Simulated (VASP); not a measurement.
# SiO2 (P3_221) in VASP: single point with PBE+D3(BJ)

Aim: the single point of SiO2 with PBE+D3(BJ).

All numbers are computed with VASP 6.6.1; they aren't measurements. Logs are shortened: lines on timing, memory, paths and dates and some standing lists are left out, and cuts for length are marked.

## (1) The cell of the first run

It takes space group P3_221 (No. 154, trigonal). The conventional cell has a = 4.915 Å, b = 4.915 Å, c = 5.015 Å, α = 90.00°, β = 90.00°, γ = 120.00°. Within 2.1 Å of Si (site symmetry 2) lie 4 O at 1.56 to 1.61 Å. Within 2.1 Å of O (site symmetry 1) lie 2 Si at 1.56 to 1.61 Å.

## (2) Single point, PBE+D3(BJ)

File INCAR:

```
SYSTEM = SiO2
ALGO = Normal
EDIFF = 1E-6
ENCUT = 600
GGA = PE
GGA_COMPAT = .False.
ISIF = 2
ISMEAR = 0
ISYM = 0
IVDW = 12
LASPH = .True.
LCHARG = .False.
LREAL = .False.
LWAVE = .False.
NBANDS = 34
NELM = 120
PREC = Accurate
SIGMA = 0.05
```

File KPOINTS:

```
Automatic mesh
0
Gamma
  6 6 4
  0.5 0.5 0.5
```

File POSCAR:

```
SiO2
1.0
    4.9152816797      0.0000000000      0.0000000000
   -2.4576408399      4.2567588014      0.0000000000
    0.0000000000      0.0000000000      5.0154308799
Si O
3 6
Direct
    0.4661190445      0.0000000000      0.6666666667
    0.0000000000      0.4661190445      0.3333333333
    0.5338809555      0.5338809555      0.0000000000
    0.2739841229      0.4101484779      0.2202283379
    0.5898515221      0.8638356450      0.8868950046
    0.1361643550      0.7260158771      0.5535616712
    0.4101484779      0.2739841229      0.7797716621
    0.8638356450      0.5898515221      0.1131049954
    0.7260158771      0.1361643550      0.4464383288
```

Potentials or basis: VASP PAW PBE potentials, release 64 (Si, O).

Command:

```bash
> cat potpaw_PBE.64/Si/POTCAR potpaw_PBE.64/O/POTCAR > POTCAR
> mpirun -np 1 vasp_std > vasp.out
```

OUTCAR:

```text
SYSTEM = SiO2
   EDIFF = 1E-6
   ENCUT = 600
   GGA = PE
   ISIF = 2
   ISMEAR = 0
   ISYM = 0
   IVDW = 12
   LASPH = .True.
   LREAL = .False.
   NELM = 120
   PREC = Accurate
 IVDW          = 12

 ion  position               nearest neighbor table
   1  0.466  0.000  0.667-   9 1.56   5 1.56   7 1.61   6 1.61   3 2.99   3 2.99   2 2.99   2 2.99

   2  0.000  0.466  0.333-   6 1.56   8 1.56   4 1.61   9 1.61   3 2.99   3 2.99   1 2.99   1 2.99

   3  0.534  0.534  0.000-   4 1.56   7 1.56   8 1.61   5 1.61   2 2.99   2 2.99   1 2.99   1 2.99

   4  0.274  0.410  0.220-   3 1.56   2 1.61
   5  0.590  0.864  0.887-   1 1.56   3 1.61
   6  0.136  0.726  0.554-   2 1.56   1 1.61
   7  0.410  0.274  0.780-   3 1.56   1 1.61
   8  0.864  0.590  0.113-   2 1.56   3 1.61
   9  0.726  0.136  0.446-   1 1.56   2 1.61

IMPORTANT INFORMATION: All symmetrisations will be switched off!
NOSYMM: (Re-)initialisation of all symmetry stuff for point group C_1.

----------------------------------------------------------------------------------------

                                     Primitive cell

  volume of cell :     104.9387

  direct lattice vectors                    reciprocal lattice vectors
     4.915281680  0.000000000  0.000000000     0.203447140  0.117460261  0.000000000
    -2.457640840  4.256758801  0.000000000     0.000000000  0.234920522  0.000000000
     0.000000000  0.000000000  5.015430880     0.000000000  0.000000000  0.199384664

  length of vectors
     4.915281680  4.915281680  5.015430880     0.234920522  0.234920522  0.199384664

  position of ions in fractional coordinates (direct lattice)
     0.466119044  0.000000000  0.666666667
     0.000000000  0.466119044  0.333333333
     0.533880956  0.533880956  0.000000000
     0.273984123  0.410148478  0.220228338
     0.589851522  0.863835645  0.886895005
     0.136164355  0.726015877  0.553561671
     0.410148478  0.273984123  0.779771662
     0.863835645  0.589851522  0.113104995
     0.726015877  0.136164355  0.446438329

  ion indices of the primitive-cell ions
   primitive index   ion index
                 1           1
                 2           2
                 3           3
                 4           4
                 5           5
                 6           6
                 7           7
                 8           8
                 9           9

----------------------------------------------------------------------------------------

 KPOINTS: Automatic mesh

Automatic generation of k-mesh.
 Grid dimensions read from file:
 generate k-points for:    6    6    4

 Generating k-lattice:

  Cartesian coordinates                     Fractional coordinates (reciprocal lattice)
     0.033907857  0.019576710  0.000000000     0.166666667 -0.000000000  0.000000000
     0.000000000  0.039153420  0.000000000     0.000000000  0.166666667  0.000000000
     0.000000000  0.000000000  0.049846166     0.000000000  0.000000000  0.250000000

  Length of vectors
     0.039153420  0.039153420  0.049846166

  Shift w.r.t. Gamma in fractional coordinates (k-lattice)
     0.500000000  0.500000000  0.500000000

 Subroutine IBZKPT returns following result:
 ===========================================

 Found    216 irreducible k-points:

 Following reciprocal coordinates:
            Coordinates               Weight
  0.083333  0.083333  0.125000      2.000000
 -0.083333  0.166667  0.125000      2.000000
 -0.166667  0.083333  0.125000      2.000000
 -0.083333 -0.083333  0.125000      2.000000
  0.083333 -0.166667  0.125000      2.000000
  0.166667 -0.083333  0.125000      2.000000
[... 16 lines left out ...]
  0.083333  0.500000  0.125000      2.000000
  0.500000 -0.416667  0.125000      2.000000
 [... further k-points ...]
   k-points           NKPTS =    216   k-points in BZ     NKDIM =    216   number of bands    NBANDS=     34
   number of dos      NEDOS =    301   number of ions     NIONS =      9
   total plane-waves  NPLWV =  64000
   dimension x,y,z NGX =    40 NGY =   40 NGZ =   40
   dimension x,y,z NGXF=    80 NGYF=   80 NGZF=   80
   ions per type =               3   6
   NGX,Y,Z   is equivalent  to a cutoff of  13.53, 13.53, 13.26 a.u.
   NGXF,Y,Z  is equivalent  to a cutoff of  27.06, 27.06, 26.52 a.u.
 SYSTEM =  SiO2
   PREC   = accura    normal or accurate (medium, high low for compatibility)
   ISTART =      0    job   : 0-new  1-cont  2-samecut
   ICHARG =      2    charge: 1-file 2-atom 10-const
   ISPIN  =      1    spin polarized calculation?
   LNONCOLLINEAR =      F non collinear calculations
   LSORBIT =      F    spin-orbit coupling
   LASPH  =      T    aspherical Exc in radial PAW
   ENCUT  =  600.0 eV  44.10 Ry    6.64 a.u.   9.82  9.82 10.02*2*pi/ulx,y,z
   NELM   =    120;   NELMIN=  2; NELMDL= -5     # of ELM steps
   EDIFF  = 0.1E-05   stopping-criterion for ELM
   LREAL  =      F    real-space projection
   EDIFFG = 0.1E-04   stopping-criterion for IOM
   NSW    =      0    number of steps for IOM
   IBRION =     -1    ionic relax: 0-MD 1-quasi-New 2-CG
   NFREE  =      0    steps in history (QN), initial steepest desc. (CG)
   ISIF   =      2    stress and relaxation
   ISYM   =      0    0-nonsym 1-usesym 2-fastsym
   POTIM  = 0.5000    time-step for ionic-motion
   TEBEG  =    0.0;   TEEND  =   0.0 temperature during run
   PSTRESS=    0.0 pullay stress
   NELECT =      48.0000    total number of electrons
   NUPDOWN=      -1.0000    fix difference up-down
   EMIN   =  10.00;   EMAX   =-10.00  energy-range for DOS
   EFERMI =   0.00;   METHOD = LEGACY
   ISMEAR =     0;   SIGMA  =   0.05  broadening in eV -4-tet -1-fermi 0-gaus
   EFERMI_NEDOS =   21; number of points for ismear=-14 and -15
   IALGO  =     38    algorithm
   IMIX   =      4    mixing-type and parameters
     AMIX     =   0.40;   BMIX     =  1.00
     AMIX_MAG =   1.60;   BMIX_MAG =  1.00
  volume/ion in A,a.u.               =      11.66        78.68
  Fermi-wavevector in a.u.,A,eV,Ry     =   1.261372  2.383648 21.647692  1.591060
  Thomas-Fermi vector in A             =   2.394835
   LORBIT       =      0    0 simple, 1 ext, 2 COOP (PROOUT), +10 PAW based schemes
   GGA     = PE    functional components
   LHFCALC =     F    Hartree Fock is set to
   AEXX    =    0.0000 exact exchange contribution
   IVDW    =    12    specifies the selected vdW correction
   LEPSILON=     F    determine dielectric tensor
   LRPA    =     F    only Hartree local field effects (RPA)
 non-spin polarized calculation
 Gauss-broadening in eV      SIGMA  =   0.05
  energy-cutoff  :      600.00
  volume of cell :      104.94
 maximum number of plane-waves:      3516
   NGX = 19   NGY = 19   NGZ = 21

 number of electron      47.9999995 magnetization

 Free energy of the ion-electron system (eV)
  ---------------------------------------------------
  ext. energy  EPLUGINS =         0.00000000
  ---------------------------------------------------
  free energy    TOTEN  =       -70.31897458 eV

  energy without entropy =      -70.31897458  energy(sigma->0) =      -70.31897458

 E-fermi :   1.9547     XC(G=0):  -9.5759

 val. band max:        1.7305058446   @ k =   0.0833   0.3333   0.1250
 cond. band min:       8.3446389220   @ k =   0.0000   0.0833   0.1250
 fundamental gap:      6.6141330774
 Fermi energy:         1.9547077116

 k-point     1 :       0.0833    0.0833    0.1250
  band No.  band energies     occupation
      1     -17.9560      2.00000
      2     -16.6312      2.00000
      3     -16.1266      2.00000
      4     -15.7530      2.00000
      5     -15.7124      2.00000
      6     -15.6920      2.00000
[... 26 lines left out ...]
     33      14.5756      0.00000
     34      14.7229      0.00000

 k-point     2 :      -0.0833    0.1667    0.1250
  band No.  band energies     occupation
      1     -17.9560      2.00000
      2     -16.6312      2.00000
      3     -16.1266      2.00000
      4     -15.7530      2.00000
      5     -15.7124      2.00000
      6     -15.6920      2.00000
[... 26 lines left out ...]
     33      14.5757      0.00000
     34      14.7226      0.00000

 k-point     3 :      -0.1667    0.0833    0.1250
  band No.  band energies     occupation
      1     -17.9560      2.00000
      2     -16.6312      2.00000
      3     -16.1266      2.00000
      4     -15.7530      2.00000
      5     -15.7124      2.00000
      6     -15.6920      2.00000
[... 26 lines left out ...]
     33      14.5756      0.00000
     34      14.7226      0.00000

 k-point     4 :      -0.0833   -0.0833    0.1250
  band No.  band energies     occupation
      1     -17.9560      2.00000
      2     -16.6312      2.00000
      3     -16.1266      2.00000
      4     -15.7530      2.00000
      5     -15.7124      2.00000
      6     -15.6920      2.00000
[... 26 lines left out ...]
     33      14.5756      0.00000
     34      14.7225      0.00000

 k-point     5 :       0.0833   -0.1667    0.1250
  band No.  band energies     occupation
      1     -17.9560      2.00000
      2     -16.6312      2.00000
      3     -16.1266      2.00000
      4     -15.7530      2.00000
      5     -15.7124      2.00000
      6     -15.6920      2.00000
[... 621 lines left out ...]
 k-point    22 :      -0.4167   -0.0833    0.1250
  band No.  band energies     occupation
      1     -17.5155      2.00000
      2     -17.0130      2.00000
      3     -16.3820      2.00000
      4     -15.7498      2.00000
      5     -15.6854      2.00000
      6     -15.6584      2.00000
[... 26 lines left out ...]
     33      13.9859      0.00000
     34      14.5178      0.00000

 k-point    23 :       0.0833    0.5000    0.1250
  band No.  band energies     occupation
      1     -17.5132      2.00000
      2     -17.0203      2.00000
      3     -16.3729      2.00000
      4     -15.7506      2.00000
      5     -15.6934      2.00000
      6     -15.6537      2.00000
[... 26 lines left out ...]
     33      13.9767      0.00000
     34      14.5135      0.00000

 k-point    24 :       0.5000   -0.4167    0.1250
  band No.  band energies     occupation
      1     -17.5155      2.00000
      2     -17.0130      2.00000
      3     -16.3820      2.00000
      4     -15.7498      2.00000
      5     -15.6854      2.00000
      6     -15.6584      2.00000
[... 26 lines left out ...]
     33      13.9859      0.00000
     34      14.5165      0.00000

 [... further k-points ...]

------------------------ aborting loop because EDIFF is reached ----------------------------------------

 Edisp (eV)   -1.40213

 E8    (eV) :    -0.4782

  FORCE on cell =-STRESS in cart. coord.  units (eV):
  Direction    XX          YY          ZZ          XY          YZ          ZX
  --------------------------------------------------------------------------------------
  -------------------------------------------------------------------------------------
  Total       8.59661     8.59660    16.89341    -0.00003     0.00003     0.00000
  in kB     131.25089   131.25066   257.92424    -0.00038     0.00051     0.00004
  external pressure =      173.48 kB  Pullay stress =        0.00 kB

 VOLUME and BASIS-vectors are now :
 -----------------------------------------------------------------------------
  energy-cutoff  :      600.00
  volume of cell :      104.94
      direct lattice vectors                 reciprocal lattice vectors
     4.915281680  0.000000000  0.000000000     0.203447140  0.117460261  0.000000000
    -2.457640840  4.256758801  0.000000000     0.000000000  0.234920522  0.000000000
     0.000000000  0.000000000  5.015430880     0.000000000  0.000000000  0.199384664

 POSITION                                       TOTAL-FORCE (eV/Angst)
 -----------------------------------------------------------------------------------
      2.29111      0.00000      3.34362        -1.727239     -0.000043     -0.000025
     -1.14555      1.98416      1.67181         0.863586     -1.495859      0.000027
      1.31209      2.27260      0.00000         0.863563      1.495744      0.000004
      0.33871      1.74590      1.10454        -0.847059     -0.739869      1.536702
      0.77629      3.67714      4.44816         1.064398     -0.363543      1.536787
     -1.11500      3.09047      2.77635        -0.217225      1.103453      1.536931
      1.34264      1.16628      3.91089        -0.217214     -1.103506     -1.536706
      2.79635      2.51086      0.56727        -0.847041      0.740022     -1.536788
      3.23393      0.57962      2.23908         1.064230      0.363601     -1.536932
 -----------------------------------------------------------------------------------
    total drift:                                0.000278      0.000459     -0.000003

  FREE ENERGIE OF THE ION-ELECTRON SYSTEM (eV)
  ---------------------------------------------------
  free  energy   TOTEN  =       -71.7211078897 eV

  energy  without entropy=      -71.7211078897  energy(sigma->0) =      -71.72110789
```

Wall time 19 min (1 thread of Oxide Virtual Turin-like, shared host); peak memory 0.69 GiB.

Results:

```
Free energy                : -71.7211 eV
Pressure                   : 17.3 GPa
Largest force              : 1.904 eV/Å
Band gap on the k mesh     : 6.61 eV (least direct gap 6.71 eV)
Dispersion energy per atom : -0.156 eV
```

Forces in eV/Å, atoms in the order of the input:
```
Si  -1.727  0.000  0.000
Si   0.864 -1.496  0.000
Si   0.864  1.496  0.000
O   -0.847 -0.740  1.537
O    1.064 -0.364  1.537
O   -0.217  1.103  1.537
O   -0.217 -1.104 -1.537
O   -0.847  0.740 -1.537
O    1.064  0.364 -1.537
```

Caveat: the stress differs along the axes, from 13 to 26 GPa; a shifted mesh leaves out Γ, where band edges can lie; forces of over 1 eV/Å act on the atoms, so gaps and moduli don't describe the material at rest. A k mesh can miss the band edges.
